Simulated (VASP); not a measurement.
# H7C2Cl in VASP: notebook, part 2 of 2

VASP 6.6.1.

### 3 Single point, PBE+D3(BJ)

Input file INCAR:

```
SYSTEM = H7C2Cl
PREC = Accurate
ENCUT = 520
EDIFF = 1E-6
ISMEAR = -1
SIGMA = 0.05
LREAL = .False.
LASPH = .True.
NELM = 120
ALGO = Normal
ISIF = 2
LWAVE = .False.
LCHARG = .False.
GGA = PE
IVDW = 12
NBANDS = 54
GGA_COMPAT = .False.
```

Input file KPOINTS:

```
Automatic mesh
0
Gamma
  1 1 1
  0 0 0
```

Input file POSCAR:

```
H7C2Cl
1.0
    8.4553600000      0.0000000000      0.0000000000
    0.0000000000      8.4553600000      0.0000000000
    0.0000000000      0.0000000000      8.4553600000
C Cl H
6 3 21
Direct
    0.8990037089     -0.0648227870      0.4273857056
    0.4394845400      0.1429270900      0.5733641146
    0.5490718314      0.7104724104      0.0801148621
    0.9006003293      0.4346355448      0.3642778072
    0.0115666276      1.0889778791      0.8053826212
    0.9626792946      0.4779571775      0.8474387844
    1.0315468531     -0.0178348409      0.2627445786
    0.5887153238      0.0564494001      0.6948964917
    0.5154127086      0.6210380161      0.2798816372
    0.9736782349     -0.0653904742      0.5340399463
    0.8186996178      0.0372308216      0.4416015403
    0.8401061575     -0.1815889566      0.4184801120
    0.4604416607      0.2387834462      0.5040944442
    0.4088530825      0.0338010445      0.4948340461
    0.3227775044      0.1475277221      0.6322143587
    0.4665797790      0.8061868448      0.0308088597
    0.6713966052      0.7661294138      0.1173811641
    0.5370557847      0.6083833213     -0.0056768724
    0.9970953336      0.5129645574      0.3203293532
    0.7949277145      0.4629725996      0.3069059153
    0.8730911516      0.4496792567      0.4923031071
    0.9266193279      0.3096497370      0.3570043144
    0.0350310336      0.9581377966      0.8019173637
   -0.0528658744      1.1021884343      0.9176782538
   -0.0579750596      1.1457702570      0.7053868789
    0.1243708133      1.1426006699      0.8030527381
    0.9461335768      0.6026946221      0.8778691859
    0.8514480755      0.4207035537      0.7977661507
    1.0076093744      0.4112894070      0.9585280816
    1.0521846497      0.4794946637      0.7558992166
```

Potentials or basis: VASP PAW PBE potentials, release 64 (C, Cl, H).

Command:

```sh
cat potpaw_PBE.64/C/POTCAR potpaw_PBE.64/Cl/POTCAR potpaw_PBE.64/H/POTCAR > POTCAR
mpirun -np 1 vasp_gam > vasp.out
```

OUTCAR:

```text
SYSTEM = H7C2Cl
   PREC = Accurate
   ENCUT = 520
   EDIFF = 1E-6
   ISMEAR = -1
   LREAL = .False.
   LASPH = .True.
   NELM = 120
   ISIF = 2
   GGA = PE
   IVDW = 12
 IVDW          = 12

 ion  position               nearest neighbor table
   1  0.899  0.935  0.427-  10 1.10  11 1.10  12 1.11   7 1.83
   2  0.439  0.143  0.573-  13 1.02  15 1.11  14 1.17   8 1.78
   3  0.549  0.710  0.080-  18 1.13  16 1.15  17 1.18   9 1.87
   4  0.901  0.435  0.364-  20 1.04  22 1.08  21 1.11  19 1.11
   5  0.012  0.089  0.805-  26 1.06  24 1.10  23 1.12  25 1.14
   6  0.963  0.478  0.847-  30 1.08  27 1.09  28 1.14  29 1.16
   7  0.032  0.982  0.263-   1 1.83
   8  0.589  0.056  0.695-   2 1.78
   9  0.515  0.621  0.280-   3 1.87
  10  0.974  0.935  0.534-   1 1.10
  11  0.819  0.037  0.442-   1 1.10
  12  0.840  0.818  0.418-   1 1.11
[... 16 lines left out ...]
  29  0.008  0.411  0.959-   6 1.16
  30  0.052  0.479  0.756-   6 1.08

  LATTYP: Found a simple cubic cell.
 ALAT       =     8.4553600000

  Lattice vectors:

 A1 = (   8.4553600000,   0.0000000000,   0.0000000000)
 A2 = (   0.0000000000,   8.4553600000,   0.0000000000)
 A3 = (   0.0000000000,   0.0000000000,   8.4553600000)

Analysis of symmetry for initial positions (statically):
=====================================================================
 Subroutine PRICEL returns:
 Original cell was already a primitive cell.

 Routine SETGRP: Setting up the symmetry group for a
 simple cubic supercell.

 Subroutine GETGRP returns: Found  1 space group operations
 (whereof  1 operations were pure point group operations)
 out of a pool of 48 trial point group operations.

The static configuration has the point symmetry C_1 .

Analysis of symmetry for dynamics (positions and initial velocities):
=====================================================================
 Subroutine PRICEL returns:
 Original cell was already a primitive cell.

 Routine SETGRP: Setting up the symmetry group for a
 simple cubic supercell.

 Subroutine GETGRP returns: Found  1 space group operations
 (whereof  1 operations were pure point group operations)
 out of a pool of 48 trial point group operations.

The dynamic configuration has the point symmetry C_1 .

 Subroutine INISYM returns: Found  1 space group operations
 (whereof  1 operations are pure point group operations),
 and found     1 'primitive' translations

----------------------------------------------------------------------------------------

                                     Primitive cell

  volume of cell :     604.5000

  direct lattice vectors                    reciprocal lattice vectors
     8.455360000  0.000000000  0.000000000     0.118268175  0.000000000  0.000000000
     0.000000000  8.455360000  0.000000000     0.000000000  0.118268175  0.000000000
     0.000000000  0.000000000  8.455360000     0.000000000  0.000000000  0.118268175

  length of vectors
     8.455360000  8.455360000  8.455360000     0.118268175  0.118268175  0.118268175

  position of ions in fractional coordinates (direct lattice)
     0.899003709  0.935177213  0.427385706
     0.439484540  0.142927090  0.573364115
     0.549071831  0.710472410  0.080114862
     0.900600329  0.434635545  0.364277807
     0.011566628  0.088977879  0.805382621
     0.962679295  0.477957178  0.847438784
[... 22 lines left out ...]
     0.007609374  0.411289407  0.958528082
     0.052184650  0.479494664  0.755899217

  ion indices of the primitive-cell ions
   primitive index   ion index
                 1           1
                 2           2
                 3           3
                 4           4
                 5           5
                 6           6
[... 22 lines left out ...]
                29          29
                30          30

----------------------------------------------------------------------------------------

 KPOINTS: Automatic mesh

Automatic generation of k-mesh.
 Grid dimensions read from file:
 generate k-points for:    1    1    1

 Generating k-lattice:

  Cartesian coordinates                     Fractional coordinates (reciprocal lattice)
     0.118268175  0.000000000  0.000000000     1.000000000  0.000000000  0.000000000
     0.000000000  0.118268175  0.000000000     0.000000000  1.000000000  0.000000000
     0.000000000  0.000000000  0.118268175     0.000000000  0.000000000  1.000000000

  Length of vectors
     0.118268175  0.118268175  0.118268175

  Shift w.r.t. Gamma in fractional coordinates (k-lattice)
     0.000000000  0.000000000  0.000000000

 Subroutine IBZKPT returns following result:
 ===========================================

 Found      1 irreducible k-points:

 Following reciprocal coordinates:
            Coordinates               Weight
  0.000000  0.000000  0.000000      1.000000
   k-points           NKPTS =      1   k-points in BZ     NKDIM =      1   number of bands    NBANDS=     54
   number of dos      NEDOS =    301   number of ions     NIONS =     30
   total plane-waves  NPLWV = 262144
   dimension x,y,z NGX =    64 NGY =   64 NGZ =   64
   dimension x,y,z NGXF=   128 NGYF=  128 NGZF=  128
   ions per type =               6   3  21
   NGX,Y,Z   is equivalent  to a cutoff of  12.58, 12.58, 12.58 a.u.
   NGXF,Y,Z  is equivalent  to a cutoff of  25.17, 25.17, 25.17 a.u.
 SYSTEM =  H7C2Cl
   PREC   = accura    normal or accurate (medium, high low for compatibility)
   ISTART =      0    job   : 0-new  1-cont  2-samecut
   ICHARG =      2    charge: 1-file 2-atom 10-const
   ISPIN  =      1    spin polarized calculation?
   LNONCOLLINEAR =      F non collinear calculations
   LSORBIT =      F    spin-orbit coupling
   LASPH  =      T    aspherical Exc in radial PAW
   ENCUT  =  520.0 eV  38.22 Ry    6.18 a.u.  15.72 15.72 15.72*2*pi/ulx,y,z
   NELM   =    120;   NELMIN=  2; NELMDL= -5     # of ELM steps
   EDIFF  = 0.1E-05   stopping-criterion for ELM
   LREAL  =      F    real-space projection
   EDIFFG = 0.1E-04   stopping-criterion for IOM
   NSW    =      0    number of steps for IOM
   IBRION =     -1    ionic relax: 0-MD 1-quasi-New 2-CG
   NFREE  =      0    steps in history (QN), initial steepest desc. (CG)
   ISIF   =      2    stress and relaxation
   ISYM   =      2    0-nonsym 1-usesym 2-fastsym
   POTIM  = 0.5000    time-step for ionic-motion
   TEBEG  =    0.0;   TEEND  =   0.0 temperature during run
   PSTRESS=    0.0 pullay stress
   NELECT =      66.0000    total number of electrons
   NUPDOWN=      -1.0000    fix difference up-down
   EMIN   =  10.00;   EMAX   =-10.00  energy-range for DOS
   EFERMI =   0.00;   METHOD = LEGACY
   ISMEAR =    -1;   SIGMA  =   0.05  broadening in eV -4-tet -1-fermi 0-gaus
   EFERMI_NEDOS =   21; number of points for ismear=-14 and -15
   IALGO  =     38    algorithm
   IMIX   =      4    mixing-type and parameters
     AMIX     =   0.40;   BMIX     =  1.00
     AMIX_MAG =   1.60;   BMIX_MAG =  1.00
  volume/ion in A,a.u.               =      20.15       135.98
  Fermi-wavevector in a.u.,A,eV,Ry     =   0.782451  1.478619  8.329898  0.612230
  Thomas-Fermi vector in A             =   1.886178
   LORBIT       =      0    0 simple, 1 ext, 2 COOP (PROOUT), +10 PAW based schemes
   GGA     = PE    functional components
   LHFCALC =     F    Hartree Fock is set to
   AEXX    =    0.0000 exact exchange contribution
   IVDW    =    12    specifies the selected vdW correction
   LEPSILON=     F    determine dielectric tensor
   LRPA    =     F    only Hartree local field effects (RPA)
 non-spin polarized calculation
  energy-cutoff  :      520.00
  volume of cell :      604.50
 maximum number of plane-waves:      8140
 NGX is ok and might be reduce to    64

 number of electron      66.0000003 magnetization

 Free energy of the ion-electron system (eV)
  ---------------------------------------------------
  ext. energy  EPLUGINS =         0.00000000
  ---------------------------------------------------
  free energy    TOTEN  =      -137.95327021 eV

  energy without entropy =     -137.95327021  energy(sigma->0) =     -137.95327021

 E-fermi :  -3.6296     XC(G=0):  -4.8893

 val. band max:       -4.8489365787   @ k =   0.0000   0.0000   0.0000
 cond. band min:       0.5274529961   @ k =   0.0000   0.0000   0.0000
 fundamental gap:      5.3763895747
 Fermi energy:        -3.6296193958

 k-point     1 :       0.0000    0.0000    0.0000
  band No.  band energies     occupation
      1     -19.3530      2.00000
      2     -18.8836      2.00000
      3     -18.7980      2.00000
      4     -15.0061      2.00000
      5     -14.8023      2.00000
      6     -14.7984      2.00000
[... 37 lines left out ...]
     44       3.1261      0.00000
     45       3.3041      0.00000
 [bands above 45 left out]

------------------------ aborting loop because EDIFF is reached ----------------------------------------

 Edisp (eV)   -0.80061

 E8    (eV) :    -0.1893

  FORCE on cell =-STRESS in cart. coord.  units (eV):
  Direction    XX          YY          ZZ          XY          YZ          ZX
  --------------------------------------------------------------------------------------
  -------------------------------------------------------------------------------------
  Total      -2.47043    -5.06775    -5.48107    -0.97195     2.14482    -2.75171
  in kB      -6.54768   -13.43166   -14.52711    -2.57606     5.68468    -7.29319
  external pressure =      -11.50 kB  Pullay stress =        0.00 kB

 VOLUME and BASIS-vectors are now :
 -----------------------------------------------------------------------------
  energy-cutoff  :      520.00
  volume of cell :      604.50
      direct lattice vectors                 reciprocal lattice vectors
     8.455360000  0.000000000  0.000000000     0.118268175  0.000000000  0.000000000
     0.000000000  8.455360000  0.000000000     0.000000000  0.118268175  0.000000000
     0.000000000  0.000000000  8.455360000     0.000000000  0.000000000  0.118268175

 POSITION                                       TOTAL-FORCE (eV/Angst)
 -----------------------------------------------------------------------------------
      7.60140      7.90726      3.61370         0.531492      0.430541      0.361334
      3.71600      1.20850      4.84800        -2.479038     -5.621834      0.357108
      4.64260      6.00730      0.67740         1.046653      0.524699      0.508887
      7.61490      3.67500      3.08010         1.115929      0.180845      1.666908
      0.09780      0.75234      6.80980        -1.387379     -1.086413     -0.407220
      8.13980      4.04130      7.16540        -0.364347     -0.893357      1.068487
[... 22 lines left out ...]
      0.06434      3.47760      8.10470        -0.621853      0.775549     -1.506355
      0.44124      4.05430      6.39140         0.418535     -0.338673     -0.305678
 -----------------------------------------------------------------------------------
    total drift:                                0.000068     -0.000553     -0.000543

  FREE ENERGIE OF THE ION-ELECTRON SYSTEM (eV)
  ---------------------------------------------------
  free  energy   TOTEN  =      -138.7538830292 eV

  energy  without entropy=     -138.7538830290  energy(sigma->0) =     -138.75388303
```

It took 1.9 min on 1 thread of Intel Xeon 8481C, shared host; peak memory 0.55 GiB.

Results:

```yaml
Free_energy: -138.7539 eV
Pressure: -1.2 GPa
Largest_force: 6.155 eV/Å
Dispersion_energy_per_atom: -0.027 eV
```

Forces on the atoms (eV/Å):
```
C    0.531  0.431  0.361
C   -2.479 -5.622  0.357
C    1.047  0.525  0.509
C    1.116  0.181  1.667
C   -1.387 -1.086 -0.407
C   -0.364 -0.893  1.068
Cl  -0.586 -0.420  0.423
Cl   0.043  0.823  0.176
Cl  -0.798  0.586 -0.866
H   -0.029 -0.102 -0.225
H   -0.059 -0.530 -0.270
H    0.129  0.516 -0.451
H    1.246  2.596 -1.387
H    0.552  1.604  0.279
H    0.582  0.599  0.569
H    0.460 -0.868  1.368
H   -1.658 -0.983 -1.751
H    0.900  0.830  0.734
H   -0.312 -0.514  0.435
H   -1.509  0.244 -1.144
H    0.450  0.441 -0.380
H    0.332 -0.384 -0.584
H   -0.446  0.720 -0.697
H    0.242  0.493 -0.068
H    0.434 -1.059  0.841
H    1.229  0.840  0.451
H   -0.415 -0.020  0.163
H    0.952  0.615  0.641
H   -0.622  0.776 -1.506
H    0.419 -0.339 -0.306
```

Levels at points of the mesh, in eV from the Fermi level:
```csv
k point,band 31,band 32,band 33,band 34,band 35,band 36
"(0.00, 0.00, 0.00)",-1.28,-1.25,-1.22,4.16,4.26,4.83
```

Caveat: the k points lie up to 0.74 Å⁻¹ apart; the atoms stand as in a frame of molecular dynamics.
